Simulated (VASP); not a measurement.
# Sn3IrO8 (Cmmm) in VASP: single point with PBEsol

Aim: the single point of Sn3IrO8 with PBEsol.

Program: VASP 6.6.1. These are calculated values, not measurements. Logs are shortened: lines on timing, memory, paths and dates and some standing lists are left out, and cuts for length are marked.

### 1 The cell of the first run

Symmetry: Cmmm, No. 65, orthorhombic system. Conventional cell: a = 6.700 Å, b = 6.700 Å, c = 6.373 Å, α = 90.00°, β = 90.00°, γ = 90.00°. Within 2.6 Å of Ir (site symmetry mmm) lie 6 O at 1.99 to 2.01 Å. Within 2.7 Å of Sn (site symmetry mmm) lie 6 O at 2.06 to 2.07 Å. Within 2.7 Å of Sn (site symmetry mm2) lie 6 O at 2.06 to 2.09 Å. Within 2.6 Å of O (site symmetry m2m) lie 1 Ir at 1.99 Å and 2 Sn at 2.09 Å. O (site symmetry m2m) has 3 Sn at 2.06 Å and 1 O at 2.58 Å within 2.7 Å. Within 2.7 Å of O (site symmetry m) lie 1 Ir at 2.01 Å and 2 Sn at 2.07 Å and 1 O at 2.55 Å.

### 2 Single point, PBEsol, collinear spin

Contents of INCAR:

```
ALGO = Normal
EDIFF = 1E-6
ENCUT = 700
GGA = PS
GGA_COMPAT = False
ISIF = 2
ISMEAR = 0
ISPIN = 2
LASPH = True
LCHARG = False
LMAXMIX = 4
LORBIT = 11
LREAL = False
LWAVE = False
MAGMOM = 5 0 0 0 0 0 0 0 0 0 0 0
NBANDS = 70
NELM = 200
PREC = Accurate
SIGMA = 0.05
```

Contents of KPOINTS:

```
k-points
0
Gamma
  4 4 3
```

Contents of POSCAR:

```
Sn3IrO8
1.0
    4.7373500000      0.0000000000      0.0000000000
    0.0000000000      4.7373500000      0.0000000000
    0.0000000000      0.0000000000      6.3728000000
Ir Sn O
1 3 8
Direct
    1.0000000000      1.0000000000      0.0000000000
    1.0000000000      1.0000000000      0.5000000000
    0.5000000000      0.5000000000      0.2480852912
    0.5000000000      0.5000000000      0.7519147088
    0.2968981925      0.2968981925      0.0000000000
    0.3076883062      0.3076883062      0.5000000000
    0.1906566102      0.8093433898      0.2437520800
    0.1906566102      0.8093433898      0.7562479200
    0.7031018075      0.7031018075      0.0000000000
    0.6923116938      0.6923116938      0.5000000000
    0.8093433898      0.1906566102      0.2437520800
    0.8093433898      0.1906566102      0.7562479200
```

Potentials or basis: VASP PAW PBE potentials, release 64 (Ir_sv_GW, Sn_d, O).

Command:

```bash
$ cat potpaw_PBE.64/Ir_sv_GW/POTCAR potpaw_PBE.64/Sn_d/POTCAR potpaw_PBE.64/O/POTCAR > POTCAR
$ mpirun -np 1 vasp_std > vasp.out
```

OUTCAR:

```text
EDIFF = 1E-6
   ENCUT = 700
   GGA = PS
   ISIF = 2
   ISMEAR = 0
   ISPIN = 2
   LASPH = True
   LORBIT = 11
   LREAL = False
   NELM = 200
   PREC = Accurate

 ion  position               nearest neighbor table
   1  0.000  0.000  0.000-   5 1.99   9 1.99   8 2.01   7 2.01  11 2.01  12 2.01   2 3.19   2 3.19

   2  0.000  0.000  0.500-   6 2.06  10 2.06   8 2.07   7 2.07  11 2.07  12 2.07   1 3.19   1 3.19
                             4 3.71   3 3.71   3 3.71   4 3.71   3 3.71   4 3.71   3 3.71   4 3.71
   3  0.500  0.500  0.248-   6 2.06  10 2.06   7 2.07  11 2.07   5 2.09   9 2.09   4 3.16   4 3.21
                             2 3.71   2 3.71   2 3.71   2 3.71
   4  0.500  0.500  0.752-   6 2.06  10 2.06   8 2.07  12 2.07   5 2.09   9 2.09   3 3.16   3 3.21
                             2 3.71   2 3.71   2 3.71   2 3.71
   5  0.297  0.297  0.000-   1 1.99   3 2.09   4 2.09
   6  0.308  0.308  0.500-   3 2.06   4 2.06   2 2.06
   7  0.191  0.809  0.244-   1 2.01   3 2.07   2 2.07
   8  0.191  0.809  0.756-   1 2.01   4 2.07   2 2.07
   9  0.703  0.703  0.000-   1 1.99   3 2.09   4 2.09
  10  0.692  0.692  0.500-   3 2.06   4 2.06   2 2.06
  11  0.809  0.191  0.244-   1 2.01   3 2.07   2 2.07
  12  0.809  0.191  0.756-   1 2.01   4 2.07   2 2.07

  LATTYP: Found a simple tetragonal cell.
 ALAT       =     4.7373500000
 C/A-ratio  =     1.3452246509

  Lattice vectors:

 A1 = (   4.7373500000,   0.0000000000,   0.0000000000)
 A2 = (   0.0000000000,   4.7373500000,   0.0000000000)
 A3 = (   0.0000000000,   0.0000000000,   6.3728000000)

Analysis of symmetry for initial positions (statically):
=====================================================================
 Subroutine PRICEL returns:
 Original cell was already a primitive cell.

 Routine SETGRP: Setting up the symmetry group for a
 simple tetragonal supercell.

 Subroutine GETGRP returns: Found  8 space group operations
 (whereof  8 operations were pure point group operations)
 out of a pool of 16 trial point group operations.

The static configuration has the point symmetry D_2h.

Analysis of symmetry for dynamics (positions and initial velocities):
=====================================================================
 Subroutine PRICEL returns:
 Original cell was already a primitive cell.

 Routine SETGRP: Setting up the symmetry group for a
 simple tetragonal supercell.

 Subroutine GETGRP returns: Found  8 space group operations
 (whereof  8 operations were pure point group operations)
 out of a pool of 16 trial point group operations.

The dynamic configuration has the point symmetry D_2h.

Analysis of structural, dynamic, and magnetic symmetry:
=====================================================================
 Subroutine PRICEL returns:
 Original cell was already a primitive cell.

 Routine SETGRP: Setting up the symmetry group for a
 simple tetragonal supercell.

 Subroutine GETGRP returns: Found  8 space group operations
 (whereof  8 operations were pure point group operations)
 out of a pool of 16 trial point group operations.

The overall configuration has the point symmetry D_2h.

 Subroutine INISYM returns: Found  8 space group operations
 (whereof  8 operations are pure point group operations),
 and found     1 'primitive' translations

----------------------------------------------------------------------------------------

                                     Primitive cell

  volume of cell :     143.0215

  direct lattice vectors                    reciprocal lattice vectors
     4.737350000  0.000000000  0.000000000     0.211088478  0.000000000  0.000000000
     0.000000000  4.737350000  0.000000000     0.000000000  0.211088478  0.000000000
     0.000000000  0.000000000  6.372800000     0.000000000  0.000000000  0.156916897

  length of vectors
     4.737350000  4.737350000  6.372800000     0.211088478  0.211088478  0.156916897

[... 88 lines left out ...]
   NELM   =    200;   NELMIN=  2; NELMDL= -5     # of ELM steps
   EDIFF  = 0.1E-05   stopping-criterion for ELM
   LREAL  =      F    real-space projection
   EDIFFG = 0.1E-04   stopping-criterion for IOM
   NSW    =      0    number of steps for IOM
   IBRION =     -1    ionic relax: 0-MD 1-quasi-New 2-CG
   NFREE  =      0    steps in history (QN), initial steepest desc. (CG)
   ISIF   =      2    stress and relaxation
   ISYM   =      2    0-nonsym 1-usesym 2-fastsym
   POTIM  = 0.5000    time-step for ionic-motion
   TEBEG  =    0.0;   TEEND  =   0.0 temperature during run
   PSTRESS=    0.0 pullay stress
   NELECT =     107.0000    total number of electrons
   NUPDOWN=      -1.0000    fix difference up-down
   EMIN   =  10.00;   EMAX   =-10.00  energy-range for DOS
   EFERMI =   0.00;   METHOD = LEGACY
   ISMEAR =     0;   SIGMA  =   0.05  broadening in eV -4-tet -1-fermi 0-gaus
   EFERMI_NEDOS =   21; number of points for ismear=-14 and -15
   IALGO  =     38    algorithm
   IMIX   =      4    mixing-type and parameters
     AMIX     =   0.40;   BMIX     =  1.00
     AMIX_MAG =   1.60;   BMIX_MAG =  1.00
  volume/ion in A,a.u.               =      11.92        80.43
  Fermi-wavevector in a.u.,A,eV,Ry     =   1.486172  2.808457 30.051277  2.208707
  Thomas-Fermi vector in A             =   2.599491
   LORBIT       =     11    0 simple, 1 ext, 2 COOP (PROOUT), +10 PAW based schemes
   GGA     = PS    functional components
   LHFCALC =     F    Hartree Fock is set to
   AEXX    =    0.0000 exact exchange contribution
   IVDW    =     0    specifies the selected vdW correction
   LEPSILON=     F    determine dielectric tensor
   LRPA    =     F    only Hartree local field effects (RPA)
 spin polarized calculation
 Gauss-broadening in eV      SIGMA  =   0.05
  energy-cutoff  :      700.00
  volume of cell :      143.02
 maximum number of plane-waves:      6044
 NGX is ok and might be reduce to    42

 number of electron     107.0000000 magnetization       0.9897114

 Free energy of the ion-electron system (eV)
  ---------------------------------------------------
  ext. energy  EPLUGINS =         0.00000000
  ---------------------------------------------------
  free energy    TOTEN  =       -82.27046568 eV

  energy without entropy =      -82.26527198  energy(sigma->0) =      -82.26786883

 E-fermi :   7.0157     XC(G=0): -11.6190

 val. band max:        6.9917591859   @ k =   0.0000   0.0000   0.0000
 cond. band min:       7.0309996234   @ k =   0.2500   0.0000   0.0000
 fundamental gap:      0.0392404375
 Fermi energy:         7.0157250312

 spin component 1

 k-point     1 :       0.0000    0.0000    0.0000
  band No.  band energies     occupation
      1     -86.3926      1.00000
      2     -43.3663      1.00000
      3     -43.1294      1.00000
      4     -43.0217      1.00000
      5     -15.3285      1.00000
      6     -15.2655      1.00000
[... 941 lines left out ...]
     64      14.6763      0.00000
     65      15.8333      0.00000
 Fermi energy:         7.0157250312

 spin component 2

 k-point     1 :       0.0000    0.0000    0.0000
  band No.  band energies     occupation
      1     -86.0690      1.00000
      2     -42.8456      1.00000
      3     -42.8038      1.00000
      4     -42.6766      1.00000
      5     -15.3205      1.00000
      6     -15.2538      1.00000
[... 941 lines left out ...]
     64      14.7164      0.00000
     65      15.8614      0.00000
 [bands above 65 left out]

------------------------ aborting loop because EDIFF is reached ----------------------------------------

  FORCE on cell =-STRESS in cart. coord.  units (eV):
  Direction    XX          YY          ZZ          XY          YZ          ZX
  --------------------------------------------------------------------------------------
  -------------------------------------------------------------------------------------
  Total       -1.9923704     -1.9923704      1.5159493     -0.7388204      0.0000000      0.0000000
  in kB      -22.3192415    -22.3192415     16.9822030     -8.2765286      0.0000000      0.0000000
  external PRESSURE =      -9.2187600 kB  Pullay stress =       0.0000000 kB

 VOLUME and BASIS-vectors are now :
 -----------------------------------------------------------------------------
  energy-cutoff  :      700.00
  volume of cell :      143.02
      direct lattice vectors                 reciprocal lattice vectors
     4.737350000  0.000000000  0.000000000     0.211088478  0.000000000  0.000000000
     0.000000000  4.737350000  0.000000000     0.000000000  0.211088478  0.000000000
     0.000000000  0.000000000  6.372800000     0.000000000  0.000000000  0.156916897

 POSITION                                       TOTAL-FORCE (eV/Angst)
 -----------------------------------------------------------------------------------
      0.00000      0.00000      0.00000         0.000000     -0.000000      0.000000
      0.00000      0.00000      3.18640         0.000000     -0.000000      0.000000
      2.36868      2.36868      1.58100         0.000000     -0.000000     -0.022978
      2.36868      2.36868      4.79180         0.000000     -0.000000      0.022978
      1.40651      1.40651      0.00000        -0.060496     -0.060496     -0.000000
      1.45763      1.45763      3.18640        -0.009610     -0.009610      0.000000
      0.90321      3.83414      1.55338        -0.093511      0.093511     -0.154393
      0.90321      3.83414      4.81942        -0.093511      0.093511      0.154393
      3.33084      3.33084      0.00000         0.060496      0.060496      0.000000
      3.27972      3.27972      3.18640         0.009610      0.009610      0.000000
      3.83414      0.90321      1.55338         0.093511     -0.093511     -0.154393
      3.83414      0.90321      4.81942         0.093511     -0.093511      0.154393
 -----------------------------------------------------------------------------------
    total drift:                                0.000000     -0.000000     -0.000000

  FREE ENERGIE OF THE ION-ELECTRON SYSTEM (eV)
  ---------------------------------------------------
  free  energy   TOTEN  =       -82.2704656788 eV

  energy  without entropy=      -82.2652719850  energy(sigma->0) =      -82.26786883

 total charge

# of ion       s       p       d       f       tot
--------------------------------------------------
    1        3.696   6.119   6.136   0.060  16.011
    2        0.919   1.073  10.364   0.000  12.355
    3        0.901   1.079  10.361   0.000  12.341
    4        0.901   1.079  10.361   0.000  12.341
    5        1.547   3.456   0.000   0.000   5.003
    6        1.555   3.488   0.000   0.000   5.043
    7        1.549   3.462   0.000   0.000   5.011
    8        1.549   3.462   0.000   0.000   5.011
    9        1.547   3.456   0.000   0.000   5.003
   10        1.555   3.488   0.000   0.000   5.043
   11        1.549   3.462   0.000   0.000   5.011
   12        1.549   3.462   0.000   0.000   5.011
--------------------------------------------------
tot         18.818  37.085  37.221   0.060  93.183

 magnetization (x)

# of ion       s       p       d       f       tot
--------------------------------------------------
    1        0.030   0.003   0.590   0.000   0.623
    2       -0.003  -0.002   0.000   0.000  -0.004
    3       -0.003  -0.002   0.001   0.000  -0.003
    4       -0.003  -0.002   0.001   0.000  -0.003
    5        0.001   0.071   0.000   0.000   0.072
    6       -0.000   0.003   0.000   0.000   0.002
    7        0.001   0.038   0.000   0.000   0.039
    8        0.001   0.038   0.000   0.000   0.039
    9        0.001   0.071   0.000   0.000   0.072
   10       -0.000   0.003   0.000   0.000   0.002
   11        0.001   0.038   0.000   0.000   0.039
   12        0.001   0.038   0.000   0.000   0.039
--------------------------------------------------
tot          0.025   0.298   0.593   0.000   0.916
```

It took 4.9 min on 1 thread of Intel Xeon 6975P-C (Granite Rapids), shared host; peak memory 0.57 GiB.

Results:

```yaml
Free_energy: -82.2705 eV
Pressure: -0.9 GPa
Largest_force: 0.203 eV/Å
Band_gap_on_the_k_mesh: zero (filled and empty bands overlap)
Net_moment: 0.99 μB per cell
Site_moments: Ir +0.62; Sn -0.00; O +0.07, +0.00, +0.04 (each value once) μB
Valence_electrons_inside_the_program's_atomic_spheres: Ir 16.01; Sn 12.36, 12.34 (each value once); O 5.00, 5.04, 5.01 (each value once)
```

Forces on the atoms (eV/Å):
```
Ir   0.000  0.000  0.000
Sn   0.000  0.000  0.000
Sn   0.000  0.000 -0.023
Sn   0.000  0.000  0.023
O   -0.060 -0.060  0.000
O   -0.010 -0.010  0.000
O   -0.094  0.094 -0.154
O   -0.094  0.094  0.154
O    0.060  0.060  0.000
O    0.010  0.010  0.000
O    0.094 -0.094 -0.154
O    0.094 -0.094  0.154
```

Stress tensor (GPa, compression positive):
```
-2.23 -0.83  0.00
-0.83 -2.23  0.00
 0.00  0.00  1.70
```

Caveat: the PAW data sets were made with another functional, which shifts forces and pressure a little; spin-orbit coupling is left out, which moves the levels of the heavy elements.

The gap in the log of VASP goes by the Fermi energy; the results here count the filled bands.